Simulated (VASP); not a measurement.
Set up this calculation in VASP 6.6.1, as the native input.

| Quantity | Value |
| --- | --- |
| Task | single point |
| Functional | PBEsol |
| Potentials or basis | VASP PAW PBE potentials, release 64 (W_sv, Se) |
| Cutoff | 520 eV |
| k mesh | 12 × 12 × 1 |
| Occupations | gaussian, width 0.05 eV |
| Spin | no spin polarisation |
| Dipole correction | no |
| Further INCAR settings | ALGO = Normal; EDIFF = 1e-06; NBANDS = 49 |

The structure of WSe2 lies in POSCAR:

```
WSe2
1.0
    3.2707937763      0.0000000000     -0.0160725795
   -1.6353968881      2.8326103379      0.0080362898
   -0.1434081808      0.0000000000     29.1876898543
W Se
3 6
Direct
    0.6663537999      0.3327075998      0.0000000000
    0.3145752353      0.6669792053      0.7736235168
    0.3524039700      0.6669792053      0.2263764832
    0.3380514732      0.6660386155      0.0573648573
    0.6529430343      0.3336406924      0.8309982188
    0.6907704327      0.3336543536      0.2836708238
    0.3279871423      0.6660386155      0.9426351427
    0.6428839208      0.3336543536      0.7163291762
    0.6806976582      0.3336406924      0.1690017812
```

This cell differs from its parent crystal: atoms displaced along a vibrational mode, then relaxed in part.

One way to write it, as run:

INCAR

```
ALGO     = Normal         # electronic algorithm
EDIFF    = 1E-6           # SCF threshold, eV
ENCUT    = 520            # plane-wave cutoff, eV
GGA      = PS             # functional
ISIF     = 2              # what is computed and relaxed
ISMEAR   = 0              # smearing method
LASPH    = True           # aspherical terms in the spheres
LCHARG   = True           # write CHGCAR
LELF     = True           # ELF
LREAL    = False          # projectors in reciprocal space
LVHAR    = True         
LWAVE    = False          # write WAVECAR
NBANDS   = 49             # bands
NELM     = 60             # most SCF steps
PREC     = Accurate       # precision mode
SIGMA    = 0.05           # smearing width, eV
```

KPOINTS

```
k-points
0
Gamma
  12 12 1
```

Potentials or basis: VASP PAW PBE potentials, release 64 (W_sv, Se).

Launch:

```bash
$ cat potpaw_PBE.64/W_sv/POTCAR potpaw_PBE.64/Se/POTCAR > POTCAR
$ mpirun -np 1 vasp_std > vasp.out
```

Results of the run:

| Property | Result |
| --- | --- |
| Largest force | 0.062 eV/Å |
| Band gap on the k mesh | 1.24 eV (least direct gap 1.62 eV) |

Caveat: the cell differs from its parent crystal (atoms displaced along a vibrational mode, then relaxed in part); there is no dipole correction, which matters where the two faces differ; the PAW data sets were made with another functional, which shifts forces and pressure a little; spin-orbit coupling is left out, which moves the levels of the heavy elements.

It took 22 min on 1 thread of Intel Xeon 8481C, with other jobs on the host, peak memory 0.64 GiB.
